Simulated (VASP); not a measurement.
# Si3Sn2 (P4/mmm) in VASP: single point with PBE

Aim: the single point of Si3Sn2 with PBE.

Program: VASP 6.6.1. These are calculated values, not measurements. Logs are shortened: lines on timing, memory, paths and dates and some standing lists are left out, and cuts for length are marked.

## Step 1: The cell of the first run

It takes space group P4/mmm (No. 123, tetragonal). The conventional cell has a = 4.660 Å, b = 4.660 Å, c = 5.487 Å, α = 90.00°, β = 90.00°, γ = 90.00°. Within 3.1 Å of Si (site symmetry mmm) lie 2 Si at 2.33 Å. Si (site symmetry 4/mmm) has 4 Si at 2.33 Å and 2 Sn at 2.74 Å within 3.1 Å. Sn (site symmetry 4/mmm) has 10 Si at 2.74 to 3.60 Å and 4 Sn at 3.30 Å within 3.6 Å. Sn (site symmetry 4/mmm) has 4 Sn at 3.30 Å and 16 Si at 3.60 to 4.29 Å within 4.3 Å.

The cell was generated, and may not be a known phase.

## Step 2: Single point, PBE

INCAR reads:

```
PREC = Accurate ; ENCUT = 500
EDIFF = 1E-6 ; ISMEAR = 0
SIGMA = 0.2 ; LREAL = False
LASPH = True ; NELM = 120
ALGO = Normal ; ISIF = 2
LWAVE = False ; LCHARG = False
GGA = PE ; NBANDS = 28
GGA_COMPAT = False
```

KPOINTS reads:

```
regular mesh
0
Gamma
  4 4 3
```

POSCAR reads:

```
Si3Sn2
1.0
    4.6601501286      0.0000000000      0.0000000000
    0.0000000000      4.6601501286      0.0000000000
    0.0000000000      0.0000000000      5.4867489721
Si Sn
3 2
Direct
    0.0000000000      0.5000000000      0.5000000000
    0.5000000000      0.0000000000      0.5000000000
    0.5000000000      0.5000000000      0.5000000000
    0.5000000000      0.5000000000      0.0000000000
    0.0000000000      0.0000000000      0.0000000000
```

Potentials or basis: VASP PAW PBE potentials, release 64 (Si, Sn_d).

On the command line:

```bash
$ cat potpaw_PBE.64/Si/POTCAR potpaw_PBE.64/Sn_d/POTCAR > POTCAR
$ mpirun -np 1 vasp_std > vasp.out
```

OUTCAR:

```text
PREC = Accurate
   ENCUT = 500
   EDIFF = 1E-6
   ISMEAR = 0
   LREAL = False
   LASPH = True
   NELM = 120
   ISIF = 2
   GGA = PE

 ion  position               nearest neighbor table
   1  0.000  0.500  0.500-   3 2.33   3 2.33
   2  0.500  0.000  0.500-   3 2.33   3 2.33
   3  0.500  0.500  0.500-   1 2.33   2 2.33   2 2.33   1 2.33   4 2.74   4 2.74
   4  0.500  0.500  0.000-   3 2.74   3 2.74   5 3.30   5 3.30   5 3.30   5 3.30
   5  0.000  0.000  0.000-   4 3.30   4 3.30   4 3.30   4 3.30

  LATTYP: Found a simple tetragonal cell.
 ALAT       =     4.6601501286
 C/A-ratio  =     1.1773760116

  Lattice vectors:

 A1 = (   4.6601501286,   0.0000000000,   0.0000000000)
 A2 = (   0.0000000000,   4.6601501286,   0.0000000000)
 A3 = (   0.0000000000,   0.0000000000,   5.4867489721)

Analysis of symmetry for initial positions (statically):
=====================================================================
 Subroutine PRICEL returns:
 Original cell was already a primitive cell.

 Routine SETGRP: Setting up the symmetry group for a
 simple tetragonal supercell.

 Subroutine GETGRP returns: Found 16 space group operations
 (whereof 16 operations were pure point group operations)
 out of a pool of 16 trial point group operations.

The static configuration has the point symmetry D_4h.

Analysis of symmetry for dynamics (positions and initial velocities):
=====================================================================
 Subroutine PRICEL returns:
 Original cell was already a primitive cell.

 Routine SETGRP: Setting up the symmetry group for a
 simple tetragonal supercell.

 Subroutine GETGRP returns: Found 16 space group operations
 (whereof 16 operations were pure point group operations)
 out of a pool of 16 trial point group operations.

The dynamic configuration has the point symmetry D_4h.

 Subroutine INISYM returns: Found 16 space group operations
 (whereof 16 operations are pure point group operations),
 and found     1 'primitive' translations

----------------------------------------------------------------------------------------

                                     Primitive cell

  volume of cell :     119.1557

  direct lattice vectors                    reciprocal lattice vectors
     4.660150129  0.000000000  0.000000000     0.214585362  0.000000000  0.000000000
     0.000000000  4.660150129  0.000000000     0.000000000  0.214585362  0.000000000
     0.000000000  0.000000000  5.486748972     0.000000000  0.000000000  0.182257290

  length of vectors
     4.660150129  4.660150129  5.486748972     0.214585362  0.214585362  0.182257290

  position of ions in fractional coordinates (direct lattice)
     0.000000000  0.500000000  0.500000000
     0.500000000  0.000000000  0.500000000
     0.500000000  0.500000000  0.500000000
     0.500000000  0.500000000  0.000000000
     0.000000000  0.000000000  0.000000000

  ion indices of the primitive-cell ions
   primitive index   ion index
                 1           1
                 2           2
                 3           3
                 4           4
                 5           5

----------------------------------------------------------------------------------------

 KPOINTS: regular mesh

Automatic generation of k-mesh.
 Grid dimensions read from file:
 generate k-points for:    4    4    3

 Generating k-lattice:

  Cartesian coordinates                     Fractional coordinates (reciprocal lattice)
     0.053646340  0.000000000  0.000000000     0.250000000  0.000000000  0.000000000
     0.000000000  0.053646340  0.000000000     0.000000000  0.250000000  0.000000000
     0.000000000  0.000000000  0.060752430     0.000000000  0.000000000  0.333333333

  Length of vectors
     0.053646340  0.053646340  0.060752430

  Shift w.r.t. Gamma in fractional coordinates (k-lattice)
     0.000000000  0.000000000  0.000000000

 Subroutine IBZKPT returns following result:
 ===========================================

 Found     12 irreducible k-points:

 Following reciprocal coordinates:
            Coordinates               Weight
  0.000000  0.000000  0.000000      1.000000
  0.250000  0.000000  0.000000      4.000000
  0.500000  0.000000  0.000000      2.000000
  0.250000  0.250000  0.000000      4.000000
  0.500000  0.250000  0.000000      4.000000
  0.500000  0.500000  0.000000      1.000000
  0.000000  0.000000  0.333333      2.000000
  0.250000  0.000000  0.333333      8.000000
  0.500000  0.000000  0.333333      4.000000
  0.250000  0.250000  0.333333      8.000000
  0.500000  0.250000  0.333333      8.000000
  0.500000  0.500000  0.333333      2.000000
   k-points           NKPTS =     12   k-points in BZ     NKDIM =     12   number of bands    NBANDS=     28
   number of dos      NEDOS =    301   number of ions     NIONS =      5
   total plane-waves  NPLWV =  51840
   dimension x,y,z NGX =    36 NGY =   36 NGZ =   40
   dimension x,y,z NGXF=    72 NGYF=   72 NGZF=   80
   ions per type =               3   2
   NGX,Y,Z   is equivalent  to a cutoff of  12.84, 12.84, 12.12 a.u.
   NGXF,Y,Z  is equivalent  to a cutoff of  25.69, 25.69, 24.24 a.u.
 SYSTEM =  unknown system
   PREC   = accura    normal or accurate (medium, high low for compatibility)
   ISTART =      0    job   : 0-new  1-cont  2-samecut
   ICHARG =      2    charge: 1-file 2-atom 10-const
   ISPIN  =      1    spin polarized calculation?
   LNONCOLLINEAR =      F non collinear calculations
   LSORBIT =      F    spin-orbit coupling
   LASPH  =      T    aspherical Exc in radial PAW
   ENCUT  =  500.0 eV  36.75 Ry    6.06 a.u.   8.50  8.50 10.00*2*pi/ulx,y,z
   NELM   =    120;   NELMIN=  2; NELMDL= -5     # of ELM steps
   EDIFF  = 0.1E-05   stopping-criterion for ELM
   LREAL  =      F    real-space projection
   EDIFFG = 0.1E-04   stopping-criterion for IOM
   NSW    =      0    number of steps for IOM
   IBRION =     -1    ionic relax: 0-MD 1-quasi-New 2-CG
   NFREE  =      0    steps in history (QN), initial steepest desc. (CG)
   ISIF   =      2    stress and relaxation
   ISYM   =      2    0-nonsym 1-usesym 2-fastsym
   POTIM  = 0.5000    time-step for ionic-motion
   TEBEG  =    0.0;   TEEND  =   0.0 temperature during run
   PSTRESS=    0.0 pullay stress
   NELECT =      40.0000    total number of electrons
   NUPDOWN=      -1.0000    fix difference up-down
   EMIN   =  10.00;   EMAX   =-10.00  energy-range for DOS
   EFERMI =   0.00;   METHOD = LEGACY
   ISMEAR =     0;   SIGMA  =   0.20  broadening in eV -4-tet -1-fermi 0-gaus
   EFERMI_NEDOS =   21; number of points for ismear=-14 and -15
   IALGO  =     38    algorithm
   IMIX   =      4    mixing-type and parameters
     AMIX     =   0.40;   BMIX     =  1.00
     AMIX_MAG =   1.60;   BMIX_MAG =  1.00
  volume/ion in A,a.u.               =      23.83       160.82
  Fermi-wavevector in a.u.,A,eV,Ry     =   1.137775  2.150084 17.613188  1.294533
  Thomas-Fermi vector in A             =   2.274480
   LORBIT       =      0    0 simple, 1 ext, 2 COOP (PROOUT), +10 PAW based schemes
   GGA     = PE    functional components
   LHFCALC =     F    Hartree Fock is set to
   AEXX    =    0.0000 exact exchange contribution
   IVDW    =     0    specifies the selected vdW correction
   LEPSILON=     F    determine dielectric tensor
   LRPA    =     F    only Hartree local field effects (RPA)
 non-spin polarized calculation
 Gauss-broadening in eV      SIGMA  =   0.20
  energy-cutoff  :      500.00
  volume of cell :      119.16
 maximum number of plane-waves:      3045
 NGX is ok and might be reduce to    36

 number of electron      39.9999976 magnetization

 Free energy of the ion-electron system (eV)
  ---------------------------------------------------
  ext. energy  EPLUGINS =         0.00000000
  ---------------------------------------------------
  free energy    TOTEN  =       -20.69541710 eV

  energy without entropy =      -20.63538433  energy(sigma->0) =      -20.66540072

 E-fermi :   6.3263     XC(G=0):  -9.8014

 val. band max:        6.2188917060   @ k =   0.2500   0.2500   0.3333
 cond. band min:       6.3299567394   @ k =   0.2500   0.2500   0.0000
 fundamental gap:      0.1110650334
 Fermi energy:         6.3263301102

 k-point     1 :       0.0000    0.0000    0.0000
  band No.  band energies     occupation
      1     -14.9634      2.00000
      2     -14.9304      2.00000
      3     -14.9019      2.00000
      4     -14.9019      2.00000
      5     -14.8927      2.00000
      6     -14.7392      2.00000
[... 20 lines left out ...]
     27      10.5475      0.00000
     28      10.7465      0.00000

 k-point     2 :       0.2500    0.0000    0.0000
  band No.  band energies     occupation
      1     -14.9302      2.00000
      2     -14.9234      2.00000
      3     -14.9008      2.00000
      4     -14.9000      2.00000
      5     -14.8795      2.00000
      6     -14.7463      2.00000
[... 20 lines left out ...]
     27      10.6644      0.00000
     28      10.8190      0.00000

 k-point     3 :       0.5000    0.0000    0.0000
  band No.  band energies     occupation
      1     -14.9159      2.00000
      2     -14.8998      2.00000
      3     -14.8981      2.00000
      4     -14.8776      2.00000
      5     -14.8637      2.00000
      6     -14.7707      2.00000
[... 20 lines left out ...]
     27      10.1634      0.00000
     28      10.8434      0.00000

 k-point     4 :       0.2500    0.2500    0.0000
  band No.  band energies     occupation
      1     -14.9387      2.00000
      2     -14.9035      2.00000
      3     -14.9000      2.00000
      4     -14.8990      2.00000
      5     -14.8711      2.00000
      6     -14.7567      2.00000
[... 206 lines left out ...]
     27      11.6004      0.00000
     28      11.7464      0.00000

 k-point    11 :       0.5000    0.2500    0.3333
  band No.  band energies     occupation
      1     -14.9309      2.00000
      2     -14.9029      2.00000
      3     -14.9020      2.00000
      4     -14.8958      2.00000
      5     -14.8617      2.00000
      6     -14.7558      2.00000
[... 20 lines left out ...]
     27      10.9640      0.00000
     28      11.2033      0.00000

 k-point    12 :       0.5000    0.5000    0.3333
  band No.  band energies     occupation
      1     -14.9441      2.00000
      2     -14.9107      2.00000
      3     -14.9055      2.00000
      4     -14.9055      2.00000
      5     -14.8597      2.00000
      6     -14.7537      2.00000
[... 20 lines left out ...]
     27      10.9572      0.00000
     28      13.2961      0.00000

------------------------ aborting loop because EDIFF is reached ----------------------------------------

  FORCE on cell =-STRESS in cart. coord.  units (eV):
  Direction    XX          YY          ZZ          XY          YZ          ZX
  --------------------------------------------------------------------------------------
  -------------------------------------------------------------------------------------
  Total        0.1143950      0.1143950      0.0052205      0.0000000      0.0000000     -0.0000000
  in kB        1.5381641      1.5381641      0.0701956      0.0000000      0.0000000     -0.0000000
  external PRESSURE =       1.0488413 kB  Pullay stress =       0.0000000 kB

 VOLUME and BASIS-vectors are now :
 -----------------------------------------------------------------------------
  energy-cutoff  :      500.00
  volume of cell :      119.16
      direct lattice vectors                 reciprocal lattice vectors
     4.660150129  0.000000000  0.000000000     0.214585362  0.000000000  0.000000000
     0.000000000  4.660150129  0.000000000     0.000000000  0.214585362  0.000000000
     0.000000000  0.000000000  5.486748972     0.000000000  0.000000000  0.182257290

 POSITION                                       TOTAL-FORCE (eV/Angst)
 -----------------------------------------------------------------------------------
      0.00000      2.33008      2.74337         0.000000      0.000000      0.000000
      2.33008      0.00000      2.74337         0.000000      0.000000      0.000000
      2.33008      2.33008      2.74337         0.000000      0.000000      0.000000
      2.33008      2.33008      0.00000         0.000000      0.000000      0.000000
      0.00000      0.00000      0.00000         0.000000      0.000000      0.000000
 -----------------------------------------------------------------------------------
    total drift:                                0.000000      0.000000     -0.000000

  FREE ENERGIE OF THE ION-ELECTRON SYSTEM (eV)
  ---------------------------------------------------
  free  energy   TOTEN  =       -20.6954171034 eV

  energy  without entropy=      -20.6353843292  energy(sigma->0) =      -20.66540072
```

Wall time 28 s (1 thread of Intel Xeon 8481C, shared host); peak memory 0.22 GiB.

What came out:

```
Free energy            : -20.6954 eV
Pressure               : 0.1 GPa
Band gap on the k mesh : zero (bands 20 and 21 overlap by 2.40 eV)
```

Caveat: the k points lie up to 0.38 Å⁻¹ apart, too coarse for converged energies and pressures of a metal; spin-orbit coupling is left out, which moves the levels of the heavy elements.

The gap in the log of VASP goes by the Fermi energy; the results here count the filled bands.